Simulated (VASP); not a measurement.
# WSe2 (P6_3/mmc) in VASP: notebook

WSe2 is run at these levels: PBE; tasks: relaxation of shape and atoms at fixed volume, single point.

Program: VASP 6.6.1. These are calculated values, not measurements. Logs are shortened: lines on timing, memory, paths and dates and some standing lists are left out, and cuts for length are marked.

## 1. The cell of the first run

It takes space group P6_3/mmc (No. 194, hexagonal). Conventional cell: a = 3.287 Å, b = 3.287 Å, c = 15.103 Å, α = 90.00°, β = 90.00°, γ = 120.00°. Within 3.3 Å of W (site symmetry -6m2) lie 6 Se at 2.52 Å and 6 W at 3.29 Å. Se (site symmetry 3m) has 3 W at 2.52 Å and 7 Se at 3.29 to 3.32 Å within 3.4 Å.

## 2. Relaxation of shape and atoms at fixed volume, PBE (23.56 Å³/atom)

INCAR reads:

```
PREC = Accurate
ENCUT = 600
EDIFF = 1E-6
ISMEAR = 0
SIGMA = 0.02
LREAL = False
LASPH = True
NELM = 60
ALGO = Normal
ISIF = 4
LWAVE = False
LCHARG = False
GGA = PE
IBRION = 2
NSW = 50
EDIFFG = -0.01
```

KPOINTS reads:

```
Automatic mesh
0
Gamma
  12 12 2
```

POSCAR reads:

```
WSe2
1.0
    3.2871497211      0.0000000000      0.0000000000
   -1.6435748605      2.8467551645      0.0000000000
    0.0000000000      0.0000000000     15.1033307303
W Se
2 4
Direct
    0.3333333333      0.6666666667      0.2500000000
    0.6666666667      0.3333333333      0.7500000000
    0.3333333333      0.6666666667      0.6400208772
    0.6666666667      0.3333333333      0.1400208772
    0.3333333333      0.6666666667      0.8599791228
    0.6666666667      0.3333333333      0.3599791228
```

Potentials or basis: VASP PAW PBE potentials, release 64 (W_sv, Se).

Command:

```bash
$ cat potpaw_PBE.64/W_sv/POTCAR potpaw_PBE.64/Se/POTCAR > POTCAR
$ mpirun -np 1 vasp_std > vasp.out
```

OUTCAR:

```text
PREC = Accurate
   ENCUT = 600
   EDIFF = 1E-6
   ISMEAR = 0
   LREAL = False
   LASPH = True
   NELM = 60
   ISIF = 4
   GGA = PE
   IBRION = 2
   NSW = 50
   EDIFFG = -0.01

 ion  position               nearest neighbor table
   1  0.333  0.667  0.250-   4 2.52   6 2.52   4 2.52   6 2.52   4 2.52   6 2.52
   2  0.667  0.333  0.750-   3 2.52   5 2.52   3 2.52   5 2.52   3 2.52   5 2.52
   3  0.333  0.667  0.640-   2 2.52   2 2.52   2 2.52
   4  0.667  0.333  0.140-   1 2.52   1 2.52   1 2.52
   5  0.333  0.667  0.860-   2 2.52   2 2.52   2 2.52
   6  0.667  0.333  0.360-   1 2.52   1 2.52   1 2.52

  LATTYP: Found a hexagonal cell.
 ALAT       =     3.2871497211
 C/A-ratio  =     4.5946585984

  Lattice vectors:

 A1 = (   3.2871497211,   0.0000000000,   0.0000000000)
 A2 = (  -1.6435748605,   2.8467551645,   0.0000000000)
 A3 = (   0.0000000000,   0.0000000000,  15.1033307303)

Analysis of symmetry for initial positions (statically):
=====================================================================
 Subroutine PRICEL returns:
 Original cell was already a primitive cell.

 Routine SETGRP: Setting up the symmetry group for a
 hexagonal supercell.

 Subroutine GETGRP returns: Found 24 space group operations
 (whereof 12 operations were pure point group operations)
 out of a pool of 24 trial point group operations.

The static configuration has the point symmetry D_3d.
 The point group associated with its full space group is D_6h.

Analysis of symmetry for dynamics (positions and initial velocities):
=====================================================================
 Subroutine PRICEL returns:
 Original cell was already a primitive cell.

 Routine SETGRP: Setting up the symmetry group for a
 hexagonal supercell.

 Subroutine GETGRP returns: Found 24 space group operations
 (whereof 12 operations were pure point group operations)
 out of a pool of 24 trial point group operations.

The dynamic configuration has the point symmetry D_3d.
 The point group associated with its full space group is D_6h.

 Subroutine INISYM returns: Found 24 space group operations
 (whereof 12 operations are pure point group operations),
 and found     1 'primitive' translations

----------------------------------------------------------------------------------------

                                     Primitive cell

  volume of cell :     141.3326

  direct lattice vectors                    reciprocal lattice vectors
     3.287149721  0.000000000  0.000000000     0.304214923  0.175638568  0.000000000
    -1.643574861  2.846755165  0.000000000     0.000000000  0.351277136  0.000000000
     0.000000000  0.000000000 15.103330730     0.000000000  0.000000000  0.066210561

  length of vectors
     3.287149721  3.287149721 15.103330730     0.351277136  0.351277136  0.066210561

  position of ions in fractional coordinates (direct lattice)
     0.333333333  0.666666667  0.250000000
     0.666666667  0.333333333  0.750000000
     0.333333333  0.666666667  0.640020877
     0.666666667  0.333333333  0.140020877
     0.333333333  0.666666667  0.859979123
     0.666666667  0.333333333  0.359979123

  ion indices of the primitive-cell ions
   primitive index   ion index
                 1           1
                 2           2
                 3           3
                 4           4
                 5           5
                 6           6

----------------------------------------------------------------------------------------

 KPOINTS: Automatic mesh

Automatic generation of k-mesh.
 Grid dimensions read from file:
 generate k-points for:   12   12    2

 Generating k-lattice:

  Cartesian coordinates                     Fractional coordinates (reciprocal lattice)
     0.025351244  0.014636547  0.000000000     0.083333333 -0.000000000  0.000000000
     0.000000000  0.029273095  0.000000000     0.000000000  0.083333333  0.000000000
     0.000000000  0.000000000  0.033105280     0.000000000  0.000000000  0.500000000

  Length of vectors
     0.029273095  0.029273095  0.033105280

  Shift w.r.t. Gamma in fractional coordinates (k-lattice)
     0.000000000  0.000000000  0.000000000

 Subroutine IBZKPT returns following result:
 ===========================================

 Found     38 irreducible k-points:

 Following reciprocal coordinates:
            Coordinates               Weight
  0.000000  0.000000  0.000000      1.000000
  0.083333 -0.000000  0.000000      6.000000
  0.166667 -0.000000  0.000000      6.000000
  0.250000 -0.000000  0.000000      6.000000
  0.333333 -0.000000  0.000000      6.000000
  0.416667 -0.000000  0.000000      6.000000
[... 16 lines left out ...]
  0.250000 -0.000000  0.500000      6.000000
  0.333333 -0.000000  0.500000      6.000000
 [... further k-points ...]
   k-points           NKPTS =     38   k-points in BZ     NKDIM =     38   number of bands    NBANDS=     31
   number of dos      NEDOS =    301   number of ions     NIONS =      6
   total plane-waves  NPLWV =  98784
   dimension x,y,z NGX =    28 NGY =   28 NGZ =  126
   dimension x,y,z NGXF=    56 NGYF=   56 NGZF=  252
   ions per type =               2   4
   NGX,Y,Z   is equivalent  to a cutoff of  14.16, 14.16, 13.87 a.u.
   NGXF,Y,Z  is equivalent  to a cutoff of  28.32, 28.32, 27.74 a.u.
 SYSTEM =  unknown system
   PREC   = accura    normal or accurate (medium, high low for compatibility)
   ISTART =      0    job   : 0-new  1-cont  2-samecut
   ICHARG =      2    charge: 1-file 2-atom 10-const
   ISPIN  =      1    spin polarized calculation?
   LNONCOLLINEAR =      F non collinear calculations
   LSORBIT =      F    spin-orbit coupling
   LASPH  =      T    aspherical Exc in radial PAW
   ENCUT  =  600.0 eV  44.10 Ry    6.64 a.u.   6.57  6.57 30.17*2*pi/ulx,y,z
   NELM   =     60;   NELMIN=  2; NELMDL= -5     # of ELM steps
   EDIFF  = 0.1E-05   stopping-criterion for ELM
   LREAL  =      F    real-space projection
   EDIFFG = -.1E-01   stopping-criterion for IOM
   NSW    =     50    number of steps for IOM
   IBRION =      2    ionic relax: 0-MD 1-quasi-New 2-CG
   NFREE  =      1    steps in history (QN), initial steepest desc. (CG)
   ISIF   =      4    stress and relaxation
   ISYM   =      2    0-nonsym 1-usesym 2-fastsym
   POTIM  = 0.5000    time-step for ionic-motion
   TEBEG  =    0.0;   TEEND  =   0.0 temperature during run
   PSTRESS=    0.0 pullay stress
   NELECT =      52.0000    total number of electrons
   NUPDOWN=      -1.0000    fix difference up-down
   EMIN   =  10.00;   EMAX   =-10.00  energy-range for DOS
   EFERMI =   0.00;   METHOD = LEGACY
   ISMEAR =     0;   SIGMA  =   0.02  broadening in eV -4-tet -1-fermi 0-gaus
   EFERMI_NEDOS =   21; number of points for ismear=-14 and -15
   IALGO  =     38    algorithm
   IMIX   =      4    mixing-type and parameters
     AMIX     =   0.40;   BMIX     =  1.00
     AMIX_MAG =   1.60;   BMIX_MAG =  1.00
  volume/ion in A,a.u.               =      23.56       158.96
  Fermi-wavevector in a.u.,A,eV,Ry     =   1.173082  2.216804 18.723279  1.376122
  Thomas-Fermi vector in A             =   2.309501
   LORBIT       =      0    0 simple, 1 ext, 2 COOP (PROOUT), +10 PAW based schemes
   GGA     = PE    functional components
   LHFCALC =     F    Hartree Fock is set to
   AEXX    =    0.0000 exact exchange contribution
   IVDW    =     0    specifies the selected vdW correction
   LEPSILON=     F    determine dielectric tensor
   LRPA    =     F    only Hartree local field effects (RPA)
 conjugate gradient relaxation of ions
 non-spin polarized calculation
 Gauss-broadening in eV      SIGMA  =   0.02
  energy-cutoff  :      600.00
  volume of cell :      141.33
 maximum number of plane-waves:      4789
 NGX is ok and might be reduce to    28

--------------------------------------- Ionic step        1  -------------------------------------------

 number of electron      51.9999999 magnetization

 Free energy of the ion-electron system (eV)
  ---------------------------------------------------
  ext. energy  EPLUGINS =         0.00000000
  ---------------------------------------------------
  free energy    TOTEN  =       -43.20062428 eV

  energy without entropy =      -43.20062428  energy(sigma->0) =      -43.20062428

------------------------ aborting loop because EDIFF is reached ----------------------------------------

  FORCE on cell =-STRESS in cart. coord.  units (eV):
  Direction    XX          YY          ZZ          XY          YZ          ZX
  --------------------------------------------------------------------------------------
  -------------------------------------------------------------------------------------
  Total        3.3050319      3.3050319      3.8420915      0.0000000      0.0000000      0.0000000
  in kB       37.4665666     37.4665666     43.5547932      0.0000000      0.0000000      0.0000000
  external PRESSURE =      39.4959754 kB  Pullay stress =       0.0000000 kB
[... 265 lines left out ...]
  energy  without entropy=      -43.2562150048  energy(sigma->0) =      -43.25621500

--------------------------------------- Ionic step        8  -------------------------------------------

 number of electron      52.0000002 magnetization

 Free energy of the ion-electron system (eV)
  ---------------------------------------------------
  ext. energy  EPLUGINS =         0.00000000
  ---------------------------------------------------
  free energy    TOTEN  =       -43.25624353 eV

  energy without entropy =      -43.25624353  energy(sigma->0) =      -43.25624353

 E-fermi :   4.6483     XC(G=0):  -9.7387

 val. band max:        4.4515801288   @ k =   0.3333   0.3333   0.0000
 cond. band min:       5.8705556968   @ k =   0.1667   0.1667   0.0000
 fundamental gap:      1.4189755680
 Fermi energy:         4.6483166690

 k-point     1 :       0.0000    0.0000    0.0000
  band No.  band energies     occupation
      1     -69.6647      2.00000
      2     -69.6647      2.00000
      3     -33.8826      2.00000
      4     -33.8826      2.00000
      5     -33.7801      2.00000
      6     -33.7801      2.00000
[... 805 lines left out ...]
     30       6.6601      0.00000
     31       7.6562      0.00000

 [... further k-points ...]

------------------------ aborting loop because EDIFF is reached ----------------------------------------

  FORCE on cell =-STRESS in cart. coord.  units (eV):
  Direction    XX          YY          ZZ          XY          YZ          ZX
  --------------------------------------------------------------------------------------
  -------------------------------------------------------------------------------------
  Total        0.0925710      0.0925710      0.0076880      0.0000000     -0.0000000      0.0000000
  in kB        1.0494047      1.0494047      0.0871528      0.0000000     -0.0000000      0.0000000
  external PRESSURE =       0.7286541 kB  Pullay stress =       0.0000000 kB
[... 21 lines left out ...]
  FREE ENERGIE OF THE ION-ELECTRON SYSTEM (eV)
  ---------------------------------------------------
  free  energy   TOTEN  =       -43.2562435254 eV

  energy  without entropy=      -43.2562435254  energy(sigma->0) =      -43.25624353

 reached required accuracy - stopping structural energy minimisation
```

Wall time 29 min (1 thread of Intel Xeon 8259CL, shared host); peak memory 0.43 GiB.

Results:

```yaml
Free_energy: -43.2562 eV
Energy_gained_by_relaxing: 9.3 meV/atom
Ionic_steps: 8
Pressure_after_relaxing: 0.1 GPa
Largest_force_after_relaxing: 0.009 eV/Å
Band_gap_on_the_k_mesh: 1.42 eV (least direct gap 1.52 eV)
```

Forces on the atoms (eV/Å):
```
W    0.000  0.000  0.000
W    0.000  0.000  0.000
Se   0.000  0.000  0.009
Se   0.000  0.000  0.009
Se   0.000  0.000 -0.009
Se   0.000  0.000 -0.009
```

Stress tensor (GPa, compression positive):
```
0.10 0.00 0.00
0.00 0.10 0.00
0.00 0.00 0.01
```

The path:
```
step  energy change (eV)  largest force (eV/Å)  pressure (GPa)  volume (Å³)
   1              0.0000                0.5754            3.95       141.33
   2             -0.0308                0.0257            1.72       141.33
   3             -0.0309                0.0481            1.81       141.33
   4             -0.0463                0.0364            1.16       141.33
   5             -0.0555                0.0181            0.08       141.33
   6             -0.0556                0.0194            0.16       141.33
   7             -0.0556                0.0203            0.18       141.33
   8             -0.0556                0.0090            0.07       141.33
```

Final structure:
```
W Se
1.0
     3.32096    0.00000    0.00000
    -1.66048    2.87604    0.00000
     0.00000    0.00000   14.79732
W Se
2 4
Direct
  0.33333 0.66667 0.25000
  0.66667 0.33333 0.75000
  0.33333 0.66667 0.63639
  0.66667 0.33333 0.13639
  0.33333 0.66667 0.86361
  0.66667 0.33333 0.36361
```

Caveat: spin-orbit coupling is left out, which moves the levels of the heavy elements; this functional lacks dispersion, which binds layers or chains, so the pressure and a relaxed spacing across them are unreliable.

[end of part 1 of 2]
